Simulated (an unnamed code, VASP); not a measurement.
**PbF2: VASP beside the unnamed code**

File INCAR:

```
PREC = Accurate
ENCUT = 600
EDIFF = 1E-7
ISMEAR = 0
SIGMA = 0.1
LREAL = F
LASPH = T
NELM = 100
ALGO = Normal
ISIF = 3
LWAVE = F
LCHARG = F
GGA = PE
IBRION = 2
NSW = 90
EDIFFG = -0.04
```

KPOINTS

```
Automatic mesh
0
Gamma
  8 8 8
```

The input POSCAR:

```
PbF2
1.0
   -1.6636443700      1.6636443700      5.4130358600
    1.6636443700     -1.6636443700      5.4130358600
    1.6636443700      1.6636443700     -5.4130358600
Pb F
1 2
Direct
    0.0000000000      0.0000000000      0.0000000000
    0.3400000000      0.3400000000      0.0000000000
    0.6600000000      0.6600000000      0.0000000000
```

Input for the unnamed code:

```yaml
crystal:
  lattice:
    - [-1.66364437, 1.66364437, 5.41303586]
    - [1.66364437, -1.66364437, 5.41303586]
    - [1.66364437, 1.66364437, -5.41303586]
  atoms:
    - { symbol: Pb, position: [0.0, 0.0, 0.0] }
    - { symbol: F, position: [0.34, 0.34, 0.0] }
    - { symbol: F, position: [0.66, 0.66, 0.0] }
basis:
  ecutwfc: 420
kpoints:
  mp_grid: { grid: [8, 8, 8] }
hamiltonian:
  xc: pbe
scf:
  occupations: { method: gaussian, width: 0.1 }
  lower_state_search: "off"
output:
  forces: true
  stress: true
  eigenvalues: true
relax:
  adjacent_minimum: "off"
  f_tol: 0.04
  max_steps: 70
  cell: { stress_tol: 0.4 }
```

Change from the starting cell: species swapped into the Ti2Pd type (I4/mmm, No. 139).

Alike in both runs: task relaxation of cell and atoms; functional PBE; k mesh 8 × 8 × 8; occupations gaussian, width 0.1 eV; no spin polarisation.

```csv
,VASP,unnamed code
version,VASP 6.6.1,unnamed code
potentials or method,"VASP PAW PBE potentials, release 64 (Pb_d, F), cutoff 600 eV","scalar-relativistic, plane waves, PAW"
valence electrons in the cell,28,28
```

```csv
,VASP,unnamed code,unnamed code less VASP
"gap on the k mesh at the Fermi level, each at its own relaxed structure (eV)",3.21,3.21,-0.003
relaxed volume (Å³/atom),15.33,15.34,+0.012
relaxed length of the cell vector where the two differ most in proportion (Å),4.517,4.515,-0.0015
```

Spin-orbit coupling is off throughout. Noted on VASP's run: the volume moved by over 15 %.

Cost of the runs:

|  | VASP | unnamed code |
| --- | --- | --- |
| wall time | not given | 99 s |
| run on | 1 core | 1 thread |
| processor | Intel Xeon 6975P-C (Granite Rapids) | Intel Xeon at 2.5 GHz (Skylake/Cascade Lake) |
| launch command | `mpirun -np 1 vasp_std > vasp.out` | `dft run input.yaml --threads 1 --pin off --max-ram 2560MiB --backend cpu --events-out ev --progress --plain --runs-dir out` |

Each run was timed once on a host shared with other jobs, which can slow it. The unnamed code's time covers its whole relaxation, of 13 steps. The unnamed code was a development build.
